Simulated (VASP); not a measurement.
# Fe2CuN2 (I4/mmm) in VASP: single point with PBE

Aim: the single point of Fe2CuN2 with PBE.

Program: VASP 6.6.1. These are calculated values, not measurements. Logs are shortened: lines on timing, memory, paths and dates and some standing lists are left out, and cuts for length are marked.

**1. The cell of the first run**

Symmetry: I4/mmm, No. 139, tetragonal system. Conventional cell: a = 3.442 Å, b = 3.442 Å, c = 10.532 Å, α = 90.00°, β = 90.00°, γ = 90.00°. Fe (site symmetry -4m2) has 4 N at 1.90 Å and 4 Fe at 2.43 Å within 2.5 Å. Cu (site symmetry 4/mmm) has 2 N at 1.84 Å within 2.4 Å. N (site symmetry 4mm) has 1 Cu at 1.84 Å and 4 Fe at 1.90 Å within 2.4 Å.

**2. Single point, PBE**

Contents of INCAR:

```
ALGO = Normal
EDIFF = 1E-6
ENCUT = 820
GGA = PE
GGA_COMPAT = False
ISIF = 2
ISMEAR = 0
LASPH = True
LCHARG = False
LREAL = False
LWAVE = False
NBANDS = 38
NELM = 120
PREC = Accurate
SIGMA = 0.1
```

Contents of KPOINTS:

```
k-points
0
Gamma
  14 14 14
```

Contents of POSCAR:

```
Fe2CuN2
1.0
   -1.7207843061      1.7207843061      5.2659395480
    1.7207843061     -1.7207843061      5.2659395480
    1.7207843061      1.7207843061     -5.2659395480
Fe Cu N
2 1 2
Direct
    0.7500000000      0.2500000000      0.5000000000
    0.2500000000      0.7500000000      0.5000000000
    0.0000000000      0.0000000000      0.0000000000
    0.8256580000      0.8256580000      0.0000000000
    0.1743420000      0.1743420000      0.0000000000
```

Potentials or basis: VASP PAW PBE potentials, release 64 (Fe_sv, Cu_sv_GW, N).

The run is started by

```sh
> cat potpaw_PBE.64/Fe_sv/POTCAR potpaw_PBE.64/Cu_sv_GW/POTCAR potpaw_PBE.64/N/POTCAR > POTCAR
> mpirun -np 1 vasp_std > vasp.out
```

OUTCAR:

```text
EDIFF = 1E-6
   ENCUT = 820
   GGA = PE
   ISIF = 2
   ISMEAR = 0
   LASPH = True
   LREAL = False
   NELM = 120
   PREC = Accurate

 ion  position               nearest neighbor table
   1  0.750  0.250  0.500-   4 1.90   5 1.90   4 1.90   5 1.90   2 2.43   2 2.43   2 2.43   2 2.43

   2  0.250  0.750  0.500-   4 1.90   5 1.90   4 1.90   5 1.90   1 2.43   1 2.43   1 2.43   1 2.43

   3  0.000  0.000  0.000-   4 1.84   5 1.84
   4  0.826  0.826  0.000-   3 1.84   2 1.90   1 1.90   1 1.90   2 1.90
   5  0.174  0.174  0.000-   3 1.84   2 1.90   1 1.90   1 1.90   2 1.90

  LATTYP: Found a body centered tetragonal cell.
 ALAT       =     3.4415686122
 C/A-ratio  =     3.0601973352

  Lattice vectors:

 A1 = (  -1.7207843061,   1.7207843061,   5.2659395480)
 A2 = (   1.7207843061,  -1.7207843061,   5.2659395480)
 A3 = (   1.7207843061,   1.7207843061,  -5.2659395480)

Analysis of symmetry for initial positions (statically):
=====================================================================
 Subroutine PRICEL returns:
 Original cell was already a primitive cell.

 Routine SETGRP: Setting up the symmetry group for a
 body centered tetragonal supercell.

 Subroutine GETGRP returns: Found 16 space group operations
 (whereof 16 operations were pure point group operations)
 out of a pool of 16 trial point group operations.

The static configuration has the point symmetry D_4h.

Analysis of symmetry for dynamics (positions and initial velocities):
=====================================================================
 Subroutine PRICEL returns:
 Original cell was already a primitive cell.

 Routine SETGRP: Setting up the symmetry group for a
 body centered tetragonal supercell.

 Subroutine GETGRP returns: Found 16 space group operations
 (whereof 16 operations were pure point group operations)
 out of a pool of 16 trial point group operations.

The dynamic configuration has the point symmetry D_4h.

 Subroutine INISYM returns: Found 16 space group operations
 (whereof 16 operations are pure point group operations),
 and found     1 'primitive' translations

----------------------------------------------------------------------------------------

                                     Primitive cell

  volume of cell :      62.3719

  direct lattice vectors                    reciprocal lattice vectors
    -1.720784306  1.720784306  5.265939548     0.000000000  0.290565179  0.094949818
     1.720784306 -1.720784306  5.265939548     0.290565179  0.000000000  0.094949818
     1.720784306  1.720784306 -5.265939548     0.290565179  0.290565179  0.000000000

  length of vectors
     5.801061677  5.801061677  5.801061677     0.305685445  0.305685445  0.410921217

  position of ions in fractional coordinates (direct lattice)
     0.750000000  0.250000000  0.500000000
     0.250000000  0.750000000  0.500000000
     0.000000000  0.000000000  0.000000000
     0.825658000  0.825658000  0.000000000
     0.174342000  0.174342000  0.000000000

  ion indices of the primitive-cell ions
   primitive index   ion index
                 1           1
                 2           2
                 3           3
                 4           4
                 5           5

----------------------------------------------------------------------------------------

 KPOINTS: k-points

Automatic generation of k-mesh.
 Grid dimensions read from file:
 generate k-points for:   14   14   14

 Generating k-lattice:

  Cartesian coordinates                     Fractional coordinates (reciprocal lattice)
     0.000000000  0.020754656  0.006782130     0.071428571  0.000000000  0.000000000
     0.020754656  0.000000000  0.006782130     0.000000000  0.071428571  0.000000000
     0.020754656  0.020754656  0.000000000     0.000000000  0.000000000  0.071428571

  Length of vectors
     0.021834675  0.021834675  0.029351515

  Shift w.r.t. Gamma in fractional coordinates (k-lattice)
     0.000000000  0.000000000  0.000000000

 Subroutine IBZKPT returns following result:
 ===========================================

 Found    244 irreducible k-points:

 Following reciprocal coordinates:
            Coordinates               Weight
  0.000000  0.000000  0.000000      1.000000
  0.071429  0.000000 -0.000000      8.000000
  0.142857  0.000000 -0.000000      8.000000
  0.214286  0.000000 -0.000000      8.000000
  0.285714  0.000000 -0.000000      8.000000
  0.357143  0.000000 -0.000000      8.000000
[... 16 lines left out ...]
  0.214286  0.142857 -0.000000     16.000000
  0.285714  0.142857 -0.000000     16.000000
 [... further k-points ...]
   k-points           NKPTS =    244   k-points in BZ     NKDIM =    244   number of bands    NBANDS=     38
   number of dos      NEDOS =    301   number of ions     NIONS =      5
   total plane-waves  NPLWV = 157464
   dimension x,y,z NGX =    54 NGY =   54 NGZ =   54
   dimension x,y,z NGXF=   108 NGYF=  108 NGZF=  108
   ions per type =               2   1   2
   NGX,Y,Z   is equivalent  to a cutoff of  15.48, 15.48, 15.48 a.u.
   NGXF,Y,Z  is equivalent  to a cutoff of  30.95, 30.95, 30.95 a.u.
 SYSTEM =  unknown system
   PREC   = accura    normal or accurate (medium, high low for compatibility)
   ISTART =      0    job   : 0-new  1-cont  2-samecut
   ICHARG =      2    charge: 1-file 2-atom 10-const
   ISPIN  =      1    spin polarized calculation?
   LNONCOLLINEAR =      F non collinear calculations
   LSORBIT =      F    spin-orbit coupling
   LASPH  =      T    aspherical Exc in radial PAW
   ENCUT  =  820.0 eV  60.27 Ry    7.76 a.u.  13.54 13.54 13.54*2*pi/ulx,y,z
   NELM   =    120;   NELMIN=  2; NELMDL= -5     # of ELM steps
   EDIFF  = 0.1E-05   stopping-criterion for ELM
   LREAL  =      F    real-space projection
   EDIFFG = 0.1E-04   stopping-criterion for IOM
   NSW    =      0    number of steps for IOM
   IBRION =     -1    ionic relax: 0-MD 1-quasi-New 2-CG
   NFREE  =      0    steps in history (QN), initial steepest desc. (CG)
   ISIF   =      2    stress and relaxation
   ISYM   =      2    0-nonsym 1-usesym 2-fastsym
   POTIM  = 0.5000    time-step for ionic-motion
   TEBEG  =    0.0;   TEEND  =   0.0 temperature during run
   PSTRESS=    0.0 pullay stress
   NELECT =      61.0000    total number of electrons
   NUPDOWN=      -1.0000    fix difference up-down
   EMIN   =  10.00;   EMAX   =-10.00  energy-range for DOS
   EFERMI =   0.00;   METHOD = LEGACY
   ISMEAR =     0;   SIGMA  =   0.10  broadening in eV -4-tet -1-fermi 0-gaus
   EFERMI_NEDOS =   21; number of points for ismear=-14 and -15
   IALGO  =     38    algorithm
   IMIX   =      4    mixing-type and parameters
     AMIX     =   0.40;   BMIX     =  1.00
     AMIX_MAG =   1.60;   BMIX_MAG =  1.00
  volume/ion in A,a.u.               =      12.47        84.18
  Fermi-wavevector in a.u.,A,eV,Ry     =   1.625007  3.070818 35.928188  2.640647
  Thomas-Fermi vector in A             =   2.718201
   LORBIT       =      0    0 simple, 1 ext, 2 COOP (PROOUT), +10 PAW based schemes
   GGA     = PE    functional components
   LHFCALC =     F    Hartree Fock is set to
   AEXX    =    0.0000 exact exchange contribution
   IVDW    =     0    specifies the selected vdW correction
   LEPSILON=     F    determine dielectric tensor
   LRPA    =     F    only Hartree local field effects (RPA)
 non-spin polarized calculation
 Gauss-broadening in eV      SIGMA  =   0.10
  energy-cutoff  :      820.00
  volume of cell :       62.37
 maximum number of plane-waves:      3374
   NGX = 27   NGY = 27   NGZ = 27

 number of electron      61.0000011 magnetization

 Free energy of the ion-electron system (eV)
  ---------------------------------------------------
  ext. energy  EPLUGINS =         0.00000000
  ---------------------------------------------------
  free energy    TOTEN  =       -36.68132799 eV

  energy without entropy =      -36.66624381  energy(sigma->0) =      -36.67378590

 E-fermi :   6.8542     XC(G=0): -11.1721

 val. band max:        6.8487040166   @ k =  -0.1429  -0.4286   0.0714
 cond. band min:       6.8543867551   @ k =   0.3571   0.0000  -0.0000
 fundamental gap:      0.0056827385
 Fermi energy:         6.8541944599

 k-point     1 :       0.0000    0.0000    0.0000
  band No.  band energies     occupation
      1    -105.8778      2.00000
      2     -80.4550      2.00000
      3     -80.3694      2.00000
      4     -63.5339      2.00000
      5     -63.1292      2.00000
      6     -63.1292      2.00000
[... 30 lines left out ...]
     37      11.9607      0.00000
     38      14.7541      0.00000

 k-point     2 :       0.0714    0.0000   -0.0000
  band No.  band energies     occupation
      1    -105.8779      2.00000
      2     -80.4539      2.00000
      3     -80.3704      2.00000
      4     -63.5339      2.00000
      5     -63.1294      2.00000
      6     -63.1293      2.00000
[... 30 lines left out ...]
     37      12.0759      0.00000
     38      14.6921      0.00000

 k-point     3 :       0.1429    0.0000   -0.0000
  band No.  band energies     occupation
      1    -105.8779      2.00000
      2     -80.4507      2.00000
      3     -80.3736      2.00000
      4     -63.5338      2.00000
      5     -63.1296      2.00000
      6     -63.1292      2.00000
[... 30 lines left out ...]
     37      12.3471      0.00000
     38      13.9791      0.00000

 k-point     4 :       0.2143    0.0000   -0.0000
  band No.  band energies     occupation
      1    -105.8779      2.00000
      2     -80.4455      2.00000
      3     -80.3786      2.00000
      4     -63.5338      2.00000
      5     -63.1298      2.00000
      6     -63.1293      2.00000
[... 30 lines left out ...]
     37      12.5544      0.00000
     38      13.2545      0.00000
[... 703 lines left out ...]
      4     -63.5338      2.00000
      5     -63.1295      2.00000
      6     -63.1295      2.00000
[... 30 lines left out ...]
     37      12.6508      0.00000
     38      13.8750      0.00000

 k-point    23 :       0.2143    0.1429   -0.0000
  band No.  band energies     occupation
      1    -105.8779      2.00000
      2     -80.4421      2.00000
      3     -80.3818      2.00000
      4     -63.5337      2.00000
      5     -63.1297      2.00000
      6     -63.1295      2.00000
[... 30 lines left out ...]
     37      12.8120      0.00000
     38      13.4537      0.00000

 k-point    24 :       0.2857    0.1429   -0.0000
  band No.  band energies     occupation
      1    -105.8779      2.00000
      2     -80.4359      2.00000
      3     -80.3879      2.00000
      4     -63.5337      2.00000
      5     -63.1300      2.00000
      6     -63.1295      2.00000
[... 30 lines left out ...]
     37      12.5711      0.00000
     38      13.4409      0.00000

 [... further k-points ...]

------------------------ aborting loop because EDIFF is reached ----------------------------------------

  FORCE on cell =-STRESS in cart. coord.  units (eV):
  Direction    XX          YY          ZZ          XY          YZ          ZX
  --------------------------------------------------------------------------------------
  -------------------------------------------------------------------------------------
  Total       -0.9681864     -0.9681864     -0.4742277      0.0000000      0.0000000      0.0000000
  in kB      -24.8702889    -24.8702889    -12.1817247      0.0000000      0.0000000      0.0000000
  external PRESSURE =     -20.6407675 kB  Pullay stress =       0.0000000 kB

 VOLUME and BASIS-vectors are now :
 -----------------------------------------------------------------------------
  energy-cutoff  :      820.00
  volume of cell :       62.37
      direct lattice vectors                 reciprocal lattice vectors
    -1.720784306  1.720784306  5.265939548     0.000000000  0.290565179  0.094949818
     1.720784306 -1.720784306  5.265939548     0.290565179  0.000000000  0.094949818
     1.720784306  1.720784306 -5.265939548     0.290565179  0.290565179  0.000000000

 POSITION                                       TOTAL-FORCE (eV/Angst)
 -----------------------------------------------------------------------------------
      0.00000      1.72078      2.63297         0.000000      0.000000      0.000000
      1.72078      0.00000      2.63297         0.000000      0.000000      0.000000
      0.00000      0.00000      0.00000         0.000000      0.000000     -0.000000
      0.00000      0.00000      8.69573        -0.000000     -0.000000     -0.075468
      0.00000      0.00000      1.83615        -0.000000     -0.000000      0.075468
 -----------------------------------------------------------------------------------
    total drift:                               -0.000000      0.000000      0.000000

  FREE ENERGIE OF THE ION-ELECTRON SYSTEM (eV)
  ---------------------------------------------------
  free  energy   TOTEN  =       -36.6813279866 eV

  energy  without entropy=      -36.6662438134  energy(sigma->0) =      -36.67378590
```

Wall time 37 min (1 thread of AMD EPYC 9R45 (Zen 5), shared host); peak memory 1.3 GiB.

What came out:

| Property | Result |
| --- | --- |
| Free energy | -36.6813 eV |
| Pressure | -2.1 GPa |
| Largest force | 0.075 eV/Å |
| Band gap on the k mesh | zero (an odd number of electrons rules out a gap without spin polarisation) |

Forces on the atoms (eV/Å):
```
Fe   0.000  0.000  0.000
Fe   0.000  0.000  0.000
Cu   0.000  0.000  0.000
N    0.000  0.000 -0.075
N    0.000  0.000  0.075
```

Levels at points of the mesh, in eV from the Fermi level:
```tsv
k point	band 29	band 30	band 31	band 32	band 33	band 34
(0.00, 0.00, 0.00)	0.24	0.36	0.36	0.73	1.72	2.17
(0.50, 0.00, 0.00)	-1.47	-0.51	-0.27	1.60	1.79	2.01
(0.50, 0.50, 0.00)	-0.94	-0.27	-0.27	-0.20	0.70	0.78
(0.50, 0.50, 0.50)	0.19	0.26	0.26	0.73	1.13	2.41
```

Caveat: the run has no spin polarisation.
